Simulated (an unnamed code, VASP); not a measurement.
# Two plane-wave programs on HfH3

The input INCAR:

```
PREC = Accurate
ENCUT = 520
EDIFF = 1E-6
ISMEAR = -1
SIGMA = 0.15
LREAL = F
LASPH = T
NELM = 60
ALGO = Normal
ISIF = 2
LWAVE = F
LCHARG = F
GGA = PS
NBANDS = 14
```

Contents of KPOINTS:

```
Automatic mesh
0
Gamma
  16 16 16
```

POSCAR

```
HfH3
1.0
   -1.5493147200      1.5189744000      3.0340320000
    1.5189744000     -1.5493147200      3.0340320000
    1.5340496000      1.5340496000     -3.0492971200
Hf H
1 3
Direct
    0.0000000000      0.0000000000      0.0000000000
    0.7500000000      0.2500000000      0.5000000000
    0.2500000000      0.7500000000      0.5000000000
    0.5000000000      0.5000000000      0.0000000000
```

Input for the unnamed code:

```yaml
crystal:
  lattice:
    - [-1.5493147200000001, 1.5189744, 3.034032]
    - [1.5189744, -1.5493147200000001, 3.034032]
    - [1.5340496000000001, 1.5340496000000001, -3.04929712]
  atoms:
    - { symbol: Hf, position: [0.0, 0.0, 0.0] }
    - { symbol: H, position: [0.75, 0.25, 0.5] }
    - { symbol: H, position: [0.25, 0.75, 0.5] }
    - { symbol: H, position: [0.5, 0.5, 0.0] }
basis:
  ecutwfc: 550.0
kpoints:
  mp_grid:
    grid: [16, 16, 16]
hamiltonian:
  xc: pbesol
  pseudopotentials:
    kind: paw
scf:
  occupations:
    method: fermi_dirac
    width: 0.15
output:
  stress: true
```

Alike in both runs: task single point; functional PBEsol; k mesh 16 × 16 × 16; occupations fermi-dirac, width 0.15 eV; no spin polarisation.

|  | VASP | unnamed code |
| --- | --- | --- |
| version | VASP 6.6.1 | unnamed code |
| potentials or method | VASP PAW PBE potentials, release 64 (Hf_pv, H), cutoff 520 eV | plane waves, PAW |
| valence electrons in the cell | 13 | 29 |

The unnamed code gave:

```
pressure (GPa)                                                : -3.8
traceless stress, the component that is largest in VASP (GPa) : -2.97
```

Which values does VASP return?

Pressure (GPa): -4.8; traceless stress, the component that is largest in VASP (GPa): -2.90.

VASP's potentials were made for PBE, not for PBEsol. VASP's potentials hold 13 valence electrons a cell and the unnamed code's 29, so a difference there can come from the potentials and not from the codes.

Neither program's run includes spin-orbit coupling.
